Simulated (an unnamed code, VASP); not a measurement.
## Two plane-wave programs on Te2Mo

File POSCAR:

```
Te2Mo
1.0
    3.5969747710      0.0000000000      0.0000000000
   -1.7984873855      3.1150715285      0.0000000000
    0.0000000000      0.0000000000     31.5341825584
Mo Te
1 2
Direct
    0.3333333333      0.6666666667      0.2854045759
    0.6666666667      0.3333333333      0.3417414116
    0.6666666667      0.3333333333      0.2290677403
```

File INCAR.step1:

```
ALGO     = Normal         # electronic algorithm
DIPOL    = 0.5 0.5 0.285
EDIFF    = 1E-5           # SCF threshold, eV
ENCUT    = 520            # plane-wave cutoff, eV
GGA      = PE             # functional
IDIPOL   = 3            
ISIF     = 2              # what is computed and relaxed
ISMEAR   = 0              # smearing method
LASPH    = True           # aspherical terms in the spheres
LDIPOL   = True         
LREAL    = False          # projectors in reciprocal space
LWAVE    = True           # write WAVECAR
NBANDS   = 20             # bands
NELM     = 100            # most SCF steps
PREC     = Accurate       # precision mode
SIGMA    = 0.01           # smearing width, eV
```

The input INCAR.step2:

```
ALGO     = Normal         # electronic algorithm
DIPOL    = 0.5 0.5 0.285
EDIFF    = 1E-6           # SCF threshold, eV
ENCUT    = 520            # plane-wave cutoff, eV
GGA      = PE             # functional
HFSCREEN = 0.2079         # screening, 1/A
IDIPOL   = 3            
ISIF     = 2              # what is computed and relaxed
ISMEAR   = 0              # smearing method
ISTART   = 1            
LASPH    = True           # aspherical terms in the spheres
LCHARG   = True           # write CHGCAR
LDIPOL   = True         
LELF     = True           # ELF
LHFCALC  = True           # exact exchange
LREAL    = False          # projectors in reciprocal space
LVACPOTAV= True         
LVHAR    = True         
LWAVE    = False          # write WAVECAR
NBANDS   = 20             # bands
NELM     = 100            # most SCF steps
PREC     = Accurate       # precision mode
PRECFOCK = Normal       
SIGMA    = 0.01           # smearing width, eV
```

Contents of KPOINTS:

```
k-points
0
Gamma
  6 6 1
```

Input for the unnamed code:

```yaml
crystal:
  lattice:
    - [3.596974771, 0.0, 0.0]
    - [-1.7984873855, 3.1150715285, 0.0]
    - [0.0, 0.0, 31.5341825584]
  atoms:
    - { symbol: Mo, position: [0.3333333333, 0.6666666667, 0.2854045759] }
    - { symbol: Te, position: [0.6666666667, 0.3333333333, 0.3417414116] }
    - { symbol: Te, position: [0.6666666667, 0.3333333333, 0.2290677403] }
  periodic: [true, true, false]
kpoints:
  mp_grid: { grid: [6, 6, 1] }
  band_path:
    path: [[0.0, 0.0, 0.0], [0.5, 0.0, 0.0], [0.3333333333, 0.3333333333, 0.0]]
    npoints: 1
hamiltonian:
  xc: hse06
scf:
  occupations: { method: fixed }
  n_extra_bands: 4
output:
  forces: true
  stress: true
  eigenvalues: true
  write_density: true
  write_potential: true
  elf: true
  volumetric_format: npy
```

Change from the starting cell: hydrostatic strain +1.0%.

Alike in both runs: task single point; functional HSE06; k mesh 6 × 6 × 1; no spin polarisation.

```csv
,VASP,unnamed code
version,VASP 6.6.1,unnamed code
potentials or method,"VASP PAW PBE potentials, release 64 (Mo_sv, Te)","plane waves, PAW"
plane-wave cutoff (eV),520,420
occupations,"gaussian, width 0.01 eV",fixed
valence electrons in the cell,26,46
```

```csv
,VASP,unnamed code,unnamed code less VASP
gap on the k mesh at the Fermi level (eV),1.36,1.36,0.000
rms of the force components (eV/Å),0.140,0.130,-0.0097
```

Atom by atom the forces differ by 0.010 eV/Å (rms over components). VASP's potentials hold 26 valence electrons a cell and the unnamed code's 46, so a difference there can come from the potentials and not from the codes. The unnamed code's warnings: stress exchange threshold loose, stress scf threshold loose.

Neither program's run includes spin-orbit coupling.

Time and hardware:

|  | unnamed code | VASP |
| --- | --- | --- |
| wall time | 114 s | not given |
| run on | 2 threads | 1 core |
| processor | AMD EPYC 7R13 (Zen 3) | Intel Xeon Platinum 8488C (Sapphire Rapids) |
| GPUs | 1 NVIDIA H100 GPU | none |
| launch command | not recorded | `mpirun -np 1 vasp_std > vasp.out` |

Each run was timed once on a host shared with other jobs, which can slow it. A time includes anything else that the run computed. The unnamed code was a development build.
